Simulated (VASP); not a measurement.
# W (I4/mmm) in VASP: a series of runs, part 2 of 2

VASP 6.6.1. The steps go on from the part before.

## 3. Single point, LDA (16.93 Å³/atom)

File INCAR:

```
PREC = Accurate
ENCUT = 520
EDIFF = 1E-6
ISMEAR = 0
SIGMA = 0.15
LREAL = F
LASPH = T
NELM = 100
ALGO = Fast
ISIF = 2
LWAVE = F
LCHARG = T
LELF = T
LVHAR = T
NBANDS = 13
```

File KPOINTS:

```
regular mesh
0
Gamma
  22 22 22
```

File POSCAR:

```
W
1.0
    0.0000000000      2.1829095384      1.7766700733
    2.1829095384      0.0000000000      1.7766700733
    2.1829095384      2.1829095384      0.0000000000
W
1
Direct
    0.0000000000      0.0000000000      0.0000000000
```

Potentials or basis: VASP PAW LDA potentials, release 64 (W_sv).

Command:

```bash
$ cat potpaw_LDA.64/W_sv/POTCAR > POTCAR
$ mpirun -np 1 vasp_std > vasp.out
```

OUTCAR:

```text
PREC = Accurate
   ENCUT = 520
   EDIFF = 1E-6
   ISMEAR = 0
   LREAL = F
   LASPH = T
   NELM = 100
   ISIF = 2

 ion  position               nearest neighbor table
   1  0.000  0.000  0.000-

  LATTYP: Found a body centered tetragonal cell.
 ALAT       =     3.0871002746
 C/A-ratio  =     1.1510284184

  Lattice vectors:

 A1 = (   0.0000000000,  -2.1829095384,  -1.7766700733)
 A2 = (   0.0000000000,   2.1829095384,  -1.7766700733)
 A3 = (   2.1829095384,   0.0000000000,   1.7766700733)

Analysis of symmetry for initial positions (statically):
=====================================================================
 Subroutine PRICEL returns:
 Original cell was already a primitive cell.

 Routine SETGRP: Setting up the symmetry group for a
 body centered tetragonal supercell.

 Subroutine GETGRP returns: Found 16 space group operations
 (whereof 16 operations were pure point group operations)
 out of a pool of 16 trial point group operations.

The static configuration has the point symmetry D_4h.

Analysis of symmetry for dynamics (positions and initial velocities):
=====================================================================
 Subroutine PRICEL returns:
 Original cell was already a primitive cell.

 Routine SETGRP: Setting up the symmetry group for a
 body centered tetragonal supercell.

 Subroutine GETGRP returns: Found 16 space group operations
 (whereof 16 operations were pure point group operations)
 out of a pool of 16 trial point group operations.

The dynamic configuration has the point symmetry D_4h.

 Subroutine INISYM returns: Found 16 space group operations
 (whereof 16 operations are pure point group operations),
 and found     1 'primitive' translations

----------------------------------------------------------------------------------------

                                     Primitive cell

  volume of cell :      16.9320

[... 113 lines left out ...]
   AEXX    =    0.0000 exact exchange contribution
   IVDW    =     0    specifies the selected vdW correction
   LEPSILON=     F    determine dielectric tensor
   LRPA    =     F    only Hartree local field effects (RPA)
 non-spin polarized calculation
 RMM-DIIS sequential band-by-band and
 Gauss-broadening in eV      SIGMA  =   0.15
  energy-cutoff  :      520.00
  volume of cell :       16.93
 maximum number of plane-waves:       474
 NGX is ok and might be reduce to    24

 number of electron      14.0000002 magnetization

 Free energy of the ion-electron system (eV)
  ---------------------------------------------------
  ext. energy  EPLUGINS =         0.00000000
  ---------------------------------------------------
  free energy    TOTEN  =       -13.83063121 eV

  energy without entropy =      -13.82280335  energy(sigma->0) =      -13.82671728

 E-fermi :  10.3364     XC(G=0): -13.4606

 val. band max:       10.3344010495   @ k =   0.3636   0.2273   0.0000
 cond. band min:      10.3373710557   @ k =   0.1818   0.0000   0.1818
 fundamental gap:      0.0029700062
 Fermi energy:        10.3363756137

 k-point     1 :       0.0000    0.0000    0.0000
  band No.  band energies     occupation
      1     -63.4427      2.00000
      2     -27.3466      2.00000
      3     -27.3405      2.00000
      4     -27.3405      2.00000
      5       1.1926      2.00000
      6       8.9191      2.00000
      7       8.9191      2.00000
      8      10.4196      0.43284
      9      11.1922      0.00000
     10      13.1201      0.00000
     11      23.4599      0.00000
     12      25.8169      0.00000
     13      25.8169      0.00000
[... 354 lines left out ...]
  band No.  band energies     occupation
      1     -63.3435      2.00000
      2     -28.3828      2.00000
      3     -27.6245      2.00000
      4     -27.3758      2.00000
      5       4.6002      2.00000
      6       7.8975      2.00000
      7      10.0197      1.99717
      8      11.1676      0.00000
      9      13.8148      0.00000
     10      15.3210      0.00000
     11      20.2160      0.00000
     12      22.4110      0.00000
     13      27.4959      0.00000

 [... further k-points ...]

------------------------ aborting loop because EDIFF is reached ----------------------------------------

  FORCE on cell =-STRESS in cart. coord.  units (eV):
  Direction    XX          YY          ZZ          XY          YZ          ZX
  --------------------------------------------------------------------------------------
  -------------------------------------------------------------------------------------
  Total       -1.4254124     -1.4254124     -4.2265308      0.0000000      0.0000000      0.0000000
  in kB     -134.8785360   -134.8785360   -399.9321879      0.0000000      0.0000000      0.0000000
  external PRESSURE =    -223.2297533 kB  Pullay stress =       0.0000000 kB

 VOLUME and BASIS-vectors are now :
 -----------------------------------------------------------------------------
  energy-cutoff  :      520.00
  volume of cell :       16.93
      direct lattice vectors                 reciprocal lattice vectors
     0.000000000  2.182909538  1.776670073    -0.229052094  0.229052094  0.281425352
     2.182909538  0.000000000  1.776670073     0.229052094 -0.229052094  0.281425352
     2.182909538  2.182909538  0.000000000     0.229052094  0.229052094 -0.281425352

 POSITION                                       TOTAL-FORCE (eV/Angst)
 -----------------------------------------------------------------------------------
      0.00000      0.00000      0.00000         0.000000     -0.000000     -0.000000
 -----------------------------------------------------------------------------------
    total drift:                               -0.000000      0.000000     -0.000000

  FREE ENERGIE OF THE ION-ELECTRON SYSTEM (eV)
  ---------------------------------------------------
  free  energy   TOTEN  =       -13.8306312109 eV

  energy  without entropy=      -13.8228033484  energy(sigma->0) =      -13.82671728
```

OSZICAR:

```text
N       E                     dE             d eps       ncg     rms          rms(c)
DAV:   1     0.844889352604E+02    0.84489E+02   -0.74882E+03 21804   0.121E+03
DAV:   2    -0.128765230536E+02   -0.97365E+02   -0.93701E+02 24349   0.315E+02
DAV:   3    -0.145676842545E+02   -0.16912E+01   -0.16837E+01 23919   0.402E+01
DAV:   4    -0.145750940854E+02   -0.74098E-02   -0.74092E-02 24074   0.295E+00
DAV:   5    -0.145751615422E+02   -0.67457E-04   -0.67455E-04 24344   0.265E-01    0.185E+01
RMM:   6    -0.139770056032E+02    0.59816E+00   -0.48750E-01 23601   0.615E+00    0.715E+00
RMM:   7    -0.138353032752E+02    0.14170E+00   -0.30358E-01 23798   0.478E+00    0.921E-01
RMM:   8    -0.138309001113E+02    0.44032E-02   -0.11762E-02 26817   0.116E+00    0.221E-01
RMM:   9    -0.138306332568E+02    0.26685E-03   -0.17363E-03 26279   0.479E-01    0.240E-02
RMM:  10    -0.138306334729E+02   -0.21606E-06   -0.24627E-04 27865   0.192E-01    0.104E-02
RMM:  11    -0.138306304382E+02    0.30346E-05   -0.43985E-05 27450   0.787E-02    0.266E-03
RMM:  12    -0.138306312109E+02   -0.77268E-06   -0.93091E-06 25091   0.376E-02
   1 F= -.13830631E+02 E0= -.13826717E+02  d E =-.782786E-02
```

Run time: 1.9 min. Hardware: 1 thread of Intel Xeon Platinum 8488C (Sapphire Rapids), shared host; peak memory 0.27 GiB.

What came out:

```yaml
Free_energy: -13.8306 eV
Pressure: -22.3 GPa
Band_gap_on_the_k_mesh: zero (bands 7 and 8 overlap by 5.19 eV)
```

Stress tensor (GPa, compression positive):
```
-13.49   0.00   0.00
  0.00 -13.49   0.00
  0.00   0.00 -39.99
```

Caveat: the stress differs along the axes, from -40 to -13 GPa; spin-orbit coupling is left out, which moves the levels of the heavy elements.

## 4. Single point, LDA (16.93 Å³/atom)

File INCAR:

```
PREC = Accurate
ENCUT = 520
EDIFF = 1E-6
ISMEAR = 0
SIGMA = 0.15
LREAL = F
LASPH = T
NELM = 80
ALGO = Fast
ISIF = 2
LWAVE = F
LCHARG = F
GGA = CA
NBANDS = 13
```

KPOINTS is that of step 3.

File POSCAR:

```
W
1.0
    0.0000000000      2.3380438214      1.5487202273
    2.3380438214      0.0000000000      1.5487202273
    2.3380438214      2.3380438214      0.0000000000
W
1
Direct
    0.0000000000      0.0000000000      0.0000000000
```

Command:

```bash
$ cat potpaw_LDA.64/W_sv/POTCAR > POTCAR
$ mpirun -np 1 vasp_std > vasp.out
```

Run time: 2.3 min. Hardware: 1 thread of Intel Xeon Platinum 8488C (Sapphire Rapids), shared host; peak memory 0.27 GiB.

The run converged. Its results:

```yaml
Free_energy: -13.9471 eV
Pressure: -24.1 GPa
Band_gap_on_the_k_mesh: zero (bands 7 and 8 overlap by 5.66 eV)
```

Stress tensor (GPa, compression positive):
```
-30.04   0.00   0.00
  0.00 -30.04   0.00
  0.00   0.00 -12.09
```

Levels at points of the mesh, in eV from the Fermi level:
```csv
k point,band 3,band 4,band 5,band 6,band 7,band 8,band 9,band 10,band 11,band 12
"(0.00, 0.00, 0.00)",-37.73,-37.69,-9.17,-1.65,-0.82,-0.82,1.45,2.53,14.08,14.08
"(0.50, 0.00, 0.00)",-38.09,-37.74,-5.81,-3.51,0.82,1.96,3.30,5.58,10.21,11.30
"(0.50, 0.50, 0.00)",-38.51,-38.34,-5.41,-5.25,4.62,4.62,4.88,7.28,7.28,9.05
"(0.50, 0.00, 0.50)",-38.00,-37.70,-5.86,-2.67,0.33,1.20,2.44,5.45,9.74,11.69
```

Caveat: the stress differs along the axes, from -30 to -12 GPa; spin-orbit coupling is left out, which moves the levels of the heavy elements.

## 5. Summary

| cell | further INCAR settings | gap on the mesh (eV) | pressure (GPa) |
| --- | --- | --- | --- |
| a = 2.841, b = 2.841, c = 2.983 Å, angles 58.3, 58.3, 63.3°, 1 atom | ALGO = Fast; EDIFF = 1e-07; NBANDS = 13 | none | -19.9 |
| a = 2.815, b = 2.815, c = 3.087 Å, angles 56.7, 56.7, 66.5°, 1 atom | ALGO = Fast; EDIFF = 1e-06; NBANDS = 13 | none | -22.3 |
| a = 2.804, b = 2.804, c = 3.306 Å, angles 53.9, 53.9, 72.2°, 1 atom | ALGO = Fast; EDIFF = 1e-06; NBANDS = 13 | none | -24.1 |

Alike in all rows: task single point; level LDA; potentials or basis VASP PAW LDA potentials, release 64 (W_sv); no spin polarisation; k mesh 22 × 22 × 22; cutoff (eV) 520; smearing gaussian 0.15 eV.

Caveats: spin-orbit coupling is left out, which moves the levels of the heavy elements; the stress differs along the axes, from -35 to -12 GPa (at least some runs); the stress differs along the axes, from -40 to -13 GPa (at least some runs); the stress differs along the axes, from -30 to -12 GPa (at least some runs).

Total energies depend on the potentials used, so only differences within one code and one set of settings carry meaning.
